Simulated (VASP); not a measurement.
# GeH2 (P4/nmm) in VASP: single point with r2SCAN

Aim: the single point of GeH2 with r2SCAN.

All numbers are computed with VASP 6.6.1; they aren't measurements. Logs are shortened: lines on timing, memory, paths and dates and some standing lists are left out, and cuts for length are marked.

## 1. The cell of the first run

The structure is tetragonal, space group P4/nmm (No. 129). The conventional cell has a = 3.012 Å, b = 3.012 Å, c = 6.169 Å, α = 90.00°, β = 90.00°, γ = 90.00°. H (site symmetry 4mm) has 5 Ge at 2.17 to 2.50 Å and 12 H at 2.53 to 3.01 Å within 3.1 Å. H (site symmetry -4m2) has 8 H at 2.13 to 2.53 Å and 4 Ge at 2.22 Å within 2.8 Å. Ge (site symmetry 4mm) has 9 H at 2.17 to 2.50 Å and 4 Ge at 3.01 Å within 3.1 Å.

## 2. Single point, r2SCAN

Contents of POSCAR:

```
GeH2
1.0
    3.0117840000      0.0000000000      0.0000000000
    0.0000000000      3.0117840000      0.0000000000
    0.0000000000      0.0000000000      6.1685410000
H Ge
4 2
Direct
    0.0000000000      0.5000000000      0.3300000000
    0.5000000000      0.0000000000      0.6700000000
    0.0000000000      0.0000000000      0.0000000000
    0.5000000000      0.5000000000      0.0000000000
    0.0000000000      0.5000000000      0.7350000000
    0.5000000000      0.0000000000      0.2650000000
```

Contents of INCAR.step1:

```
PREC = Accurate ; ENCUT = 550
ISMEAR = -1 ; SIGMA = 0.1
LREAL = F ; LASPH = T
NELM = 120 ; NBANDS = 25
GGA = PE ; ALGO = Normal
EDIFF = 1E-5 ; LWAVE = T
LCHARG = F ; GGA_COMPAT = F
```

Contents of INCAR.step2:

```
PREC = Accurate ; ENCUT = 550
EDIFF = 1E-6 ; ISMEAR = -1
SIGMA = 0.1 ; LREAL = F
LASPH = T ; NELM = 120
ALGO = Normal ; ISIF = 2
LWAVE = F ; LCHARG = T
METAGGA = R2SCAN ; LMIXTAU = T
LELF = T ; LVHAR = T
NBANDS = 25 ; ISTART = 1
GGA_COMPAT = F
```

Contents of KPOINTS:

```
Automatic mesh
0
Gamma
  6 6 3
```

Potentials or basis: VASP PAW PBE potentials, release 64 (H, Ge_d).

The run is started by

```
cat potpaw_PBE.64/H/POTCAR potpaw_PBE.64/Ge_d/POTCAR > POTCAR
cp INCAR.step1 INCAR
mpirun -np 1 vasp_std > vasp.out
cp INCAR.step2 INCAR
mpirun -np 1 vasp_std > vasp.out
```

OUTCAR:

```text
PREC = Accurate
   ENCUT = 550
   EDIFF = 1E-6
   ISMEAR = -1
   LREAL = F
   LASPH = T
   NELM = 120
   ISIF = 2
   METAGGA = R2SCAN
   ISTART = 1

 ion  position               nearest neighbor table
   1  0.000  0.500  0.330-
   2  0.500  0.000  0.670-
   3  0.000  0.000  0.000-
   4  0.500  0.500  0.000-
   5  0.000  0.500  0.735-
   6  0.500  0.000  0.265-

  LATTYP: Found a simple tetragonal cell.
 ALAT       =     3.0117840000
 C/A-ratio  =     2.0481352580

  Lattice vectors:

 A1 = (   3.0117840000,   0.0000000000,   0.0000000000)
 A2 = (   0.0000000000,   3.0117840000,   0.0000000000)
 A3 = (   0.0000000000,   0.0000000000,   6.1685410000)

Analysis of symmetry for initial positions (statically):
=====================================================================
 Subroutine PRICEL returns:
 Original cell was already a primitive cell.

 Routine SETGRP: Setting up the symmetry group for a
 simple tetragonal supercell.

 Subroutine GETGRP returns: Found 16 space group operations
 (whereof  8 operations were pure point group operations)
 out of a pool of 16 trial point group operations.

The static configuration has the point symmetry D_2d.
 The point group associated with its full space group is D_4h.

Analysis of symmetry for dynamics (positions and initial velocities):
=====================================================================
 Subroutine PRICEL returns:
 Original cell was already a primitive cell.

 Routine SETGRP: Setting up the symmetry group for a
 simple tetragonal supercell.

 Subroutine GETGRP returns: Found 16 space group operations
 (whereof  8 operations were pure point group operations)
 out of a pool of 16 trial point group operations.

The dynamic configuration has the point symmetry D_2d.
 The point group associated with its full space group is D_4h.

 Subroutine INISYM returns: Found 16 space group operations
 (whereof  8 operations are pure point group operations),
 and found     1 'primitive' translations

[... 89 lines left out ...]
   ISTART =      1    job   : 0-new  1-cont  2-samecut
   ICHARG =      0    charge: 1-file 2-atom 10-const
   ISPIN  =      1    spin polarized calculation?
   LNONCOLLINEAR =      F non collinear calculations
   LSORBIT =      F    spin-orbit coupling
   LASPH  =      T    aspherical Exc in radial PAW
   ENCUT  =  550.0 eV  40.42 Ry    6.36 a.u.   5.76  5.76 11.80*2*pi/ulx,y,z
   NELM   =    120;   NELMIN=  2; NELMDL=  0     # of ELM steps
   EDIFF  = 0.1E-05   stopping-criterion for ELM
   LREAL  =      F    real-space projection
   EDIFFG = 0.1E-04   stopping-criterion for IOM
   NSW    =      0    number of steps for IOM
   IBRION =     -1    ionic relax: 0-MD 1-quasi-New 2-CG
   NFREE  =      0    steps in history (QN), initial steepest desc. (CG)
   ISIF   =      2    stress and relaxation
   ISYM   =      2    0-nonsym 1-usesym 2-fastsym
   POTIM  = 0.5000    time-step for ionic-motion
   TEBEG  =    0.0;   TEEND  =   0.0 temperature during run
   PSTRESS=    0.0 pullay stress
   NELECT =      32.0000    total number of electrons
   NUPDOWN=      -1.0000    fix difference up-down
   EMIN   =  10.00;   EMAX   =-10.00  energy-range for DOS
   EFERMI =   0.00;   METHOD = LEGACY
   ISMEAR =    -1;   SIGMA  =   0.10  broadening in eV -4-tet -1-fermi 0-gaus
   EFERMI_NEDOS =   21; number of points for ismear=-14 and -15
   IALGO  =     38    algorithm
   IMIX   =      4    mixing-type and parameters
     AMIX     =   0.40;   BMIX     =  1.00
     AMIX_MAG =   1.60;   BMIX_MAG =  1.00
  volume/ion in A,a.u.               =       9.33        62.93
  Fermi-wavevector in a.u.,A,eV,Ry     =   1.358881  2.567913 25.123945  1.846558
  Thomas-Fermi vector in A             =   2.485677
   LORBIT       =      0    0 simple, 1 ext, 2 COOP (PROOUT), +10 PAW based schemes
   METAGGA = R2SCAN    functional components
   LHFCALC =     F    Hartree Fock is set to
   AEXX    =    0.0000 exact exchange contribution
   IVDW    =     0    specifies the selected vdW correction
   LEPSILON=     F    determine dielectric tensor
   LRPA    =     F    only Hartree local field effects (RPA)
 non-spin polarized calculation
  energy-cutoff  :      550.00
  volume of cell :       55.95
 maximum number of plane-waves:      1656
 NGX is ok and might be reduce to    24

 number of electron      31.9999966 magnetization

 Free energy of the ion-electron system (eV)
  ---------------------------------------------------
  ext. energy  EPLUGINS =         0.00000000
  ---------------------------------------------------
  free energy    TOTEN  =       -36.64194954 eV

  energy without entropy =      -36.59797092  energy(sigma->0) =      -36.61996023

 E-fermi :   4.4618     XC(G=0): -11.4786

 val. band max:        4.4443260162   @ k =   0.5000   0.3333   0.3333
 cond. band min:       4.5365372810   @ k =   0.5000   0.3333   0.0000
 fundamental gap:      0.0922112648
 Fermi energy:         4.4618163695

 k-point     1 :       0.0000    0.0000    0.0000
  band No.  band energies     occupation
      1     -21.2110      2.00000
      2     -21.2062      2.00000
      3     -21.1902      2.00000
      4     -21.1890      2.00000
      5     -21.1421      2.00000
      6     -21.1421      2.00000
[... 549 lines left out ...]
     24      13.6890      0.00000
     25      13.7999      0.00000

------------------------ aborting loop because EDIFF is reached ----------------------------------------

  FORCE on cell =-STRESS in cart. coord.  units (eV):
  Direction    XX          YY          ZZ          XY          YZ          ZX
  --------------------------------------------------------------------------------------
  -------------------------------------------------------------------------------------
  Total        0.1081211      0.1081211     -4.2594436      0.0000000      0.0000000      0.0000000
  in kB        3.0959281      3.0959281   -121.9644765      0.0000000      0.0000000      0.0000000
  external PRESSURE =     -38.5908735 kB  Pullay stress =       0.0000000 kB

 VOLUME and BASIS-vectors are now :
 -----------------------------------------------------------------------------
  energy-cutoff  :      550.00
  volume of cell :       55.95
      direct lattice vectors                 reciprocal lattice vectors
     3.011784000  0.000000000  0.000000000     0.332029123  0.000000000  0.000000000
     0.000000000  3.011784000  0.000000000     0.000000000  0.332029123  0.000000000
     0.000000000  0.000000000  6.168541000     0.000000000  0.000000000  0.162112889

 POSITION                                       TOTAL-FORCE (eV/Angst)
 -----------------------------------------------------------------------------------
      0.00000      1.50589      2.03562         0.000000     -0.000000      0.461587
      1.50589      0.00000      4.13292        -0.000000      0.000000     -0.461587
      0.00000      0.00000      0.00000         0.000000      0.000000      0.000000
      1.50589      1.50589      0.00000         0.000000      0.000000      0.000000
      0.00000      1.50589      4.53388         0.000000      0.000000      1.374667
      1.50589      0.00000      1.63466        -0.000000      0.000000     -1.374667
 -----------------------------------------------------------------------------------
    total drift:                                0.000000      0.000000      0.000000

  FREE ENERGIE OF THE ION-ELECTRON SYSTEM (eV)
  ---------------------------------------------------
  free  energy   TOTEN  =       -36.6419495443 eV

  energy  without entropy=      -36.5979709226  energy(sigma->0) =      -36.61996023
```

Wall time 49 s (1 thread of Intel Xeon 8481C, shared host); peak memory 0.18 GiB.

Results:

- Free energy: -36.6419 eV
- Pressure: -3.9 GPa
- Largest force: 1.375 eV/Å
- Band gap on the k mesh: zero (bands 16 and 17 overlap by 5.49 eV)

Forces in eV/Å, atoms in the order of the input:
```
H    0.000  0.000  0.462
H    0.000  0.000 -0.462
H    0.000  0.000  0.000
H    0.000  0.000  0.000
Ge   0.000  0.000  1.375
Ge   0.000  0.000 -1.375
```

Levels at points of the mesh, in eV from the Fermi level:
| k point | band 14 | band 15 | band 16 | band 17 | band 18 | band 19 |
| --- | --- | --- | --- | --- | --- | --- |
| (0.00, 0.00, 0.00) | 0.89 | 1.66 | 3.21 | 3.82 | 3.82 | 4.33 |
| (0.50, 0.00, 0.00) | -6.46 | -3.69 | -3.69 | 4.95 | 4.95 | 6.91 |
| (0.50, 0.50, 0.00) | -4.94 | -2.93 | -2.93 | -1.26 | -1.26 | 0.85 |

Caveat: the stress differs along the axes, from -12 to 0 GPa; the PAW data sets were made with another functional, which shifts forces and pressure a little.

The gap in the log of VASP goes by the Fermi energy; the results here count the filled bands.